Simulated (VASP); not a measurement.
# Ca (C2/m) in VASP: single point with PBEsol

Aim: the single point of Ca with PBEsol.

Everything below comes from runs of VASP 6.6.1. Logs are shortened: lines on timing, memory, paths and dates and some standing lists are left out, and cuts for length are marked.

### 1 The cell of the first run

The typed cell holds 1 atom: a = 4.511 Å, b = 4.511 Å, c = 4.509 Å, α = 90.07°, β = 90.07°, γ = 89.96°.

This isn't the form of Ca at room conditions, which is fcc.

### 2 Single point, PBEsol

The input, INCAR:

```
SYSTEM = Ca
PREC = Accurate ; ENCUT = 500
EDIFF = 1E-6 ; ISMEAR = 1
SIGMA = 0.15 ; LREAL = .FALSE.
LASPH = .TRUE. ; NELM = 120
ALGO = Normal ; ISIF = 2
LWAVE = .FALSE. ; LCHARG = .TRUE.
GGA = PS ; LELF = .TRUE.
LVHAR = .TRUE. ; NBANDS = 11
GGA_COMPAT = .FALSE.
```

The input, KPOINTS:

```
Automatic mesh
0
G
  4 4 4
  0 0 0
```

The input, POSCAR:

```
Ca
1.0
    3.1906970000     -3.1886290000      0.0000000000
    3.1906970000      3.1886290000      0.0000000000
   -0.0081170000      0.0000000000      4.5086170000
Ca
1
Direct
    0.5009450000      0.5009450000      0.4873760000
```

Potentials or basis: VASP PAW PBE potentials, release 64 (Ca_sv).

Command:

```
$ cat potpaw_PBE.64/Ca_sv/POTCAR > POTCAR
$ mpirun -np 1 vasp_std > vasp.out
```

OUTCAR:

```text
SYSTEM = Ca
   PREC = Accurate
   ENCUT = 500
   EDIFF = 1E-6
   ISMEAR = 1
   LREAL = .FALSE.
   LASPH = .TRUE.
   NELM = 120
   ISIF = 2
   GGA = PS

 ion  position               nearest neighbor table
   1  0.501  0.501  0.487-

  LATTYP: Found a base centered monoclinic cell.
 ALAT       =     6.3813940000
 B/A-ratio  =     0.9993518658
 C/A-ratio  =     0.7065265531
 COS(beta)  =    -0.0018003274

  Lattice vectors:

 A1 = (   3.1906970000,  -3.1886290000,   0.0000000000)
 A2 = (   3.1906970000,   3.1886290000,   0.0000000000)
 A3 = (  -0.0081170000,   0.0000000000,   4.5086170000)

Analysis of symmetry for initial positions (statically):
=====================================================================
 Subroutine PRICEL returns:
 Original cell was already a primitive cell.

 Routine SETGRP: Setting up the symmetry group for a
 base centered monoclinic supercell.

 Subroutine GETGRP returns: Found  4 space group operations
 (whereof  2 operations were pure point group operations)
 out of a pool of  4 trial point group operations.

The static configuration has the point symmetry C_1h.
 The point group associated with its full space group is C_2h.

Analysis of symmetry for dynamics (positions and initial velocities):
=====================================================================
 Subroutine PRICEL returns:
 Original cell was already a primitive cell.

 Routine SETGRP: Setting up the symmetry group for a
 base centered monoclinic supercell.

 Subroutine GETGRP returns: Found  4 space group operations
 (whereof  2 operations were pure point group operations)
 out of a pool of  4 trial point group operations.

The dynamic configuration has the point symmetry C_1h.
 The point group associated with its full space group is C_2h.

 Subroutine INISYM returns: Found  4 space group operations
 (whereof  2 operations are pure point group operations),
 and found     1 'primitive' translations

----------------------------------------------------------------------------------------

                                     Primitive cell

  volume of cell :      91.7409

  direct lattice vectors                    reciprocal lattice vectors
     3.190697000 -3.188629000  0.000000000     0.156705572 -0.156807205  0.000282122
     3.190697000  3.188629000  0.000000000     0.156705572  0.156807205  0.000282122
    -0.008117000  0.000000000  4.508617000     0.000000000  0.000000000  0.221797505

  length of vectors
     4.510864911  4.510864911  4.508624307     0.221687202  0.221687202  0.221797505

  position of ions in fractional coordinates (direct lattice)
     0.500945000  0.500945000  0.487376000

  ion indices of the primitive-cell ions
   primitive index   ion index
                 1           1

----------------------------------------------------------------------------------------

 KPOINTS: Automatic mesh

Automatic generation of k-mesh.
 Grid dimensions read from file:
 generate k-points for:    4    4    4

 Generating k-lattice:

  Cartesian coordinates                     Fractional coordinates (reciprocal lattice)
     0.039176393 -0.039201801  0.000070530     0.250000000  0.000000000  0.000000000
     0.039176393  0.039201801  0.000070530     0.000000000  0.250000000  0.000000000
     0.000000000  0.000000000  0.055449376     0.000000000  0.000000000  0.250000000

  Length of vectors
     0.055421800  0.055421800  0.055449376

  Shift w.r.t. Gamma in fractional coordinates (k-lattice)
     0.000000000  0.000000000  0.000000000

 Subroutine IBZKPT returns following result:
 ===========================================

 Found     24 irreducible k-points:

 Following reciprocal coordinates:
            Coordinates               Weight
  0.000000  0.000000  0.000000      1.000000
  0.250000 -0.000000 -0.000000      4.000000
  0.500000 -0.000000 -0.000000      2.000000
  0.250000  0.250000 -0.000000      2.000000
  0.500000  0.250000 -0.000000      4.000000
 -0.250000  0.250000  0.000000      2.000000
[... 16 lines left out ...]
 -0.250000  0.250000  0.500000      2.000000
  0.500000  0.500000  0.500000      1.000000
   k-points           NKPTS =     24   k-points in BZ     NKDIM =     24   number of bands    NBANDS=     11
   number of dos      NEDOS =    301   number of ions     NIONS =      1
   total plane-waves  NPLWV =  46656
   dimension x,y,z NGX =    36 NGY =   36 NGZ =   36
   dimension x,y,z NGXF=    72 NGYF=   72 NGZF=   72
   ions per type =               1
   NGX,Y,Z   is equivalent  to a cutoff of  13.27, 13.27, 13.27 a.u.
   NGXF,Y,Z  is equivalent  to a cutoff of  26.54, 26.54, 26.55 a.u.
 SYSTEM =  Ca
   PREC   = accura    normal or accurate (medium, high low for compatibility)
   ISTART =      0    job   : 0-new  1-cont  2-samecut
   ICHARG =      2    charge: 1-file 2-atom 10-const
   ISPIN  =      1    spin polarized calculation?
   LNONCOLLINEAR =      F non collinear calculations
   LSORBIT =      F    spin-orbit coupling
   LASPH  =      T    aspherical Exc in radial PAW
   ENCUT  =  500.0 eV  36.75 Ry    6.06 a.u.   8.22  8.22  8.22*2*pi/ulx,y,z
   NELM   =    120;   NELMIN=  2; NELMDL= -5     # of ELM steps
   EDIFF  = 0.1E-05   stopping-criterion for ELM
   LREAL  =      F    real-space projection
   EDIFFG = 0.1E-04   stopping-criterion for IOM
   NSW    =      0    number of steps for IOM
   IBRION =     -1    ionic relax: 0-MD 1-quasi-New 2-CG
   NFREE  =      0    steps in history (QN), initial steepest desc. (CG)
   ISIF   =      2    stress and relaxation
   ISYM   =      2    0-nonsym 1-usesym 2-fastsym
   POTIM  = 0.5000    time-step for ionic-motion
   TEBEG  =    0.0;   TEEND  =   0.0 temperature during run
   PSTRESS=    0.0 pullay stress
   NELECT =      10.0000    total number of electrons
   NUPDOWN=      -1.0000    fix difference up-down
   EMIN   =  10.00;   EMAX   =-10.00  energy-range for DOS
   EFERMI =   0.00;   METHOD = LEGACY
   ISMEAR =     1;   SIGMA  =   0.15  broadening in eV -4-tet -1-fermi 0-gaus
   EFERMI_NEDOS =   21; number of points for ismear=-14 and -15
   IALGO  =     38    algorithm
   IMIX   =      4    mixing-type and parameters
     AMIX     =   0.40;   BMIX     =  1.00
     AMIX_MAG =   1.60;   BMIX_MAG =  1.00
  volume/ion in A,a.u.               =      91.74       619.10
  Fermi-wavevector in a.u.,A,eV,Ry     =   0.782025  1.477813  8.320817  0.611563
  Thomas-Fermi vector in A             =   1.885663
   LORBIT       =      0    0 simple, 1 ext, 2 COOP (PROOUT), +10 PAW based schemes
   GGA     = PS    functional components
   LHFCALC =     F    Hartree Fock is set to
   AEXX    =    0.0000 exact exchange contribution
   IVDW    =     0    specifies the selected vdW correction
   LEPSILON=     F    determine dielectric tensor
   LRPA    =     F    only Hartree local field effects (RPA)
 non-spin polarized calculation
 Methfessel and Paxton  Order N= 1 SIGMA  =   0.15
  energy-cutoff  :      500.00
  volume of cell :       91.74
 maximum number of plane-waves:      2360
 NGX is ok and might be reduce to    36
   NGX = 17   NGY = 17   NGZ = 17

 number of electron      10.0000000 magnetization

 number of electron       9.9999998 magnetization

 Free energy of the ion-electron system (eV)
  ---------------------------------------------------
  ext. energy  EPLUGINS =         0.00000000
  ---------------------------------------------------
  free energy    TOTEN  =        -1.06011700 eV

  energy without entropy =       -1.06029576  energy(sigma->0) =       -1.06017659

 E-fermi :  -0.4938     XC(G=0):  -5.6722

 val. band max:       -0.5083999912   @ k =   0.2500  -0.0000   0.5000
 cond. band min:      -0.3410377523   @ k =   0.5000   0.5000  -0.0000
 fundamental gap:      0.1673622389
 Fermi energy:        -0.4937750789

 k-point     1 :       0.0000    0.0000    0.0000
  band No.  band energies     occupation
      1     -43.8953      2.00000
      2     -24.8909      2.00000
      3     -24.8909      2.00000
      4     -24.8907      2.00000
      5      -3.1208      2.00000
      6       0.2595     -0.00000
      7       0.2598     -0.00000
      8       1.6173     -0.00000
      9       1.6180     -0.00000
     10       1.6183     -0.00000
     11       4.3401      0.00000

 k-point     2 :       0.2500   -0.0000   -0.0000
  band No.  band energies     occupation
      1     -43.8951      2.00000
      2     -24.8971      2.00000
      3     -24.8905      2.00000
      4     -24.8902      2.00000
      5      -2.6487      2.00000
      6       0.1350     -0.00000
      7       0.3540     -0.00000
      8       1.3716     -0.00000
      9       1.3728     -0.00000
     10       1.6371     -0.00000
     11       2.5102      0.00000

 k-point     3 :       0.5000   -0.0000   -0.0000
  band No.  band energies     occupation
      1     -43.8948      2.00000
      2     -24.9034      2.00000
      3     -24.8900      2.00000
      4     -24.8898      2.00000
      5      -1.7097      2.00000
      6      -0.7587      2.03154
      7       0.4552     -0.00000
      8       1.1750     -0.00000
      9       1.1764     -0.00000
     10       1.6564     -0.00000
     11       1.9156     -0.00000

 k-point     4 :       0.2500    0.2500   -0.0000
  band No.  band energies     occupation
      1     -43.8948      2.00000
      2     -24.8966      2.00000
      3     -24.8966      2.00000
      4     -24.8898      2.00000
      5      -2.1775      2.00000
      6       0.2791     -0.00000
      7       0.3642     -0.00000
      8       1.0161     -0.00000
      9       1.3815     -0.00000
     10       1.4425     -0.00000
     11       2.8418      0.00000

 k-point     5 :       0.5000    0.2500   -0.0000
  band No.  band energies     occupation
      1     -43.8946      2.00000
      2     -24.9028      2.00000
      3     -24.8961      2.00000
      4     -24.8894      2.00000
      5      -1.2069      2.00000
      6      -0.5087      1.16790
      7       0.5727     -0.00000
      8       0.9597     -0.00000
      9       1.2245     -0.00000
     10       1.4506     -0.00000
     11       1.9290     -0.00000
[... 211 lines left out ...]
 k-point    21 :       0.2500    0.2500    0.5000
  band No.  band energies     occupation
      1     -43.8943      2.00000
      2     -24.9022      2.00000
      3     -24.8956      2.00000
      4     -24.8956      2.00000
      5      -0.6917      2.06849
      6      -0.2799     -0.06157
      7       0.7210     -0.00000
      8       0.7803     -0.00000
      9       1.1389     -0.00000
     10       1.4414     -0.00000
     11       1.9519     -0.00000

 k-point    22 :       0.5000    0.2500    0.5000
  band No.  band energies     occupation
      1     -43.8941      2.00000
      2     -24.9018      2.00000
      3     -24.9016      2.00000
      4     -24.8952      2.00000
      5       0.0903     -0.00000
      6       0.3104     -0.00000
      7       0.4364     -0.00000
      8       0.4412     -0.00000
      9       1.6101     -0.00000
     10       1.6161     -0.00000
     11       1.8963     -0.00000

 k-point    23 :      -0.2500    0.2500    0.5000
  band No.  band energies     occupation
      1     -43.8943      2.00000
      2     -24.9022      2.00000
      3     -24.8957      2.00000
      4     -24.8956      2.00000
      5      -0.6905      2.06885
      6      -0.2792     -0.06123
      7       0.7205     -0.00000
      8       0.7792     -0.00000
      9       1.1397     -0.00000
     10       1.4412     -0.00000
     11       1.9519     -0.00000

 k-point    24 :       0.5000    0.5000    0.5000
  band No.  band energies     occupation
      1     -43.8939      2.00000
      2     -24.9012      2.00000
      3     -24.9012      2.00000
      4     -24.9011      2.00000
      5       0.3215     -0.00000
      6       0.3241     -0.00000
      7       0.3259     -0.00000
      8       1.8978     -0.00000
      9       1.8988     -0.00000
     10       1.9612     -0.00000
     11       1.9721     -0.00000

------------------------ aborting loop because EDIFF is reached ----------------------------------------

  FORCE on cell =-STRESS in cart. coord.  units (eV):
  Direction    XX          YY          ZZ          XY          YZ          ZX
  --------------------------------------------------------------------------------------
  -------------------------------------------------------------------------------------
  Total       -1.2513551     -1.2532400     -1.2503969      0.0000000      0.0000000     -0.0026859
  in kB      -21.8538655    -21.8867824    -21.8371305      0.0000000      0.0000000     -0.0469078
  external PRESSURE =     -21.8592595 kB  Pullay stress =       0.0000000 kB

 VOLUME and BASIS-vectors are now :
 -----------------------------------------------------------------------------
  energy-cutoff  :      500.00
  volume of cell :       91.74
      direct lattice vectors                 reciprocal lattice vectors
     3.190697000 -3.188629000  0.000000000     0.156705572 -0.156807205  0.000282122
     3.190697000  3.188629000  0.000000000     0.156705572  0.156807205  0.000282122
    -0.008117000  0.000000000  4.508617000     0.000000000  0.000000000  0.221797505

 POSITION                                       TOTAL-FORCE (eV/Angst)
 -----------------------------------------------------------------------------------
      3.19277      0.00000      2.19739         0.000000      0.000000      0.000000
 -----------------------------------------------------------------------------------
    total drift:                                0.000002     -0.000000      0.000002

  FREE ENERGIE OF THE ION-ELECTRON SYSTEM (eV)
  ---------------------------------------------------
  free  energy   TOTEN  =        -1.0601170011 eV

  energy  without entropy=       -1.0602957598  energy(sigma->0) =       -1.06017659
```

It took 20 s on 1 thread of AMD EPYC 7R43 (Zen 3), shared host; peak memory 0.17 GiB.

What came out:

| Quantity | Value |
| --- | --- |
| Free energy | -1.0601 eV |
| Pressure | -2.2 GPa |
| Band gap on the k mesh | zero (bands 5 and 6 overlap by 1.08 eV) |

Levels at points of the mesh, in eV from the Fermi level:
```tsv
k point	band 2	band 3	band 4	band 5	band 6	band 7	band 8	band 9
(0.00, 0.00, 0.00)	-24.40	-24.40	-24.40	-2.63	0.75	0.75	2.11	2.11
(0.50, 0.00, 0.00)	-24.41	-24.40	-24.40	-1.22	-0.26	0.95	1.67	1.67
(0.50, 0.50, 0.00)	-24.41	-24.41	-24.40	0.15	0.39	1.10	1.10	1.77
(0.00, 0.00, 0.50)	-24.41	-24.40	-24.40	-1.21	-0.26	0.95	1.67	1.67
(0.50, 0.00, 0.50)	-24.41	-24.41	-24.40	0.16	0.39	1.09	1.10	1.77
(0.50, 0.50, 0.50)	-24.41	-24.41	-24.41	0.82	0.82	0.82	2.39	2.39
```

Caveat: the PAW data sets were made with another functional, which shifts forces and pressure a little.
